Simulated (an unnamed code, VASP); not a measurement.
## AlP5: VASP beside the unnamed code

File INCAR:

```
ALGO = Normal
EDIFF = 1E-6
EDIFFG = -0.04
ENCUT = 600
GGA = PE
IBRION = 2
ISIF = 3
ISMEAR = 0
LASPH = True
LCHARG = False
LREAL = False
LWAVE = False
NELM = 100
NSW = 90
PREC = Accurate
SIGMA = 0.1
```

Contents of KPOINTS:

```
k-points
0
Gamma
  6 6 2
```

The input POSCAR:

```
AlP5
1.0
    3.8712213700      0.0000000000      0.0000000000
   -1.9356106900      3.3525760500      0.0000000000
    0.0000000000      0.0000000000      8.8210498300
Al P
1 5
Direct
    0.0000000000      0.0000000000      0.5000000000
    0.5271506800      0.0000000000      0.0000000000
    0.0000000000      0.5271506800      0.0000000000
    0.4728493200      0.4728493200      0.0000000000
    0.0000000000      0.0000000000      0.2353366000
    0.0000000000      0.0000000000      0.7646634000
```

Input for the unnamed code:

```yaml
crystal:
  lattice:
    - [3.87122137, 0.0, 0.0]
    - [-1.93561069, 3.35257605, 0.0]
    - [0.0, 0.0, 8.82104983]
  atoms:
    - { symbol: Al, position: [0.0, 0.0, 0.5] }
    - { symbol: P, position: [0.52715068, 0.0, 0.0] }
    - { symbol: P, position: [0.0, 0.52715068, 0.0] }
    - { symbol: P, position: [0.47284932, 0.47284932, 0.0] }
    - { symbol: P, position: [0.0, 0.0, 0.2353366] }
    - { symbol: P, position: [0.0, 0.0, 0.7646634] }
basis:
  ecutwfc: 420
kpoints:
  mp_grid: { grid: [6, 6, 2] }
hamiltonian:
  xc: pbe
scf:
  occupations: { method: gaussian, width: 0.1 }
  lower_state_search: "off"
output:
  forces: true
  stress: true
  eigenvalues: true
relax:
  adjacent_minimum: "off"
  f_tol: 0.04
  max_steps: 70
  cell: { stress_tol: 0.4 }
```

Alike in both runs: task relaxation of cell and atoms; functional PBE; k mesh 6 × 6 × 2; occupations gaussian, width 0.1 eV; no spin polarisation.

```csv
,VASP,unnamed code
version,VASP 6.6.1,unnamed code
potentials or method,"VASP PAW PBE potentials, release 64 (Al, P), cutoff 600 eV","scalar-relativistic, plane waves, PAW"
valence electrons in the cell,28,28
```

|  | VASP | unnamed code | unnamed code less VASP |
| --- | --- | --- | --- |
| gap on the k mesh at the Fermi level, each at its own relaxed structure (eV) | none | none | - |
| relaxed volume (Å³/atom) | 31.27 | 31.20 | -0.073 |
| relaxed length of the cell vector where the two differ most in proportion (Å) | 7.914 | 7.887 | -0.0271 |

A gap of «none» marks a metal or a gap that the smearing closes.

Noted on VASP's run: the volume moved by over 15 %.

How long it took:

|  | VASP | unnamed code |
| --- | --- | --- |
| wall time | not given | 234 s |
| run on | 1 core | 1 thread |
| processor | Intel Xeon 8259CL | Intel Xeon at 2.5 GHz (Skylake/Cascade Lake) |
| launch command | `mpirun -np 1 vasp_std > vasp.out` | `dft run input.yaml --threads 1 --pin off --max-ram 2560MiB --backend cpu --events-out ev --progress --plain --runs-dir out` |

Each time is that of a single run on a shared host, so it is rough. The unnamed code's time covers its whole relaxation, of 18 steps. The unnamed code was a development build.
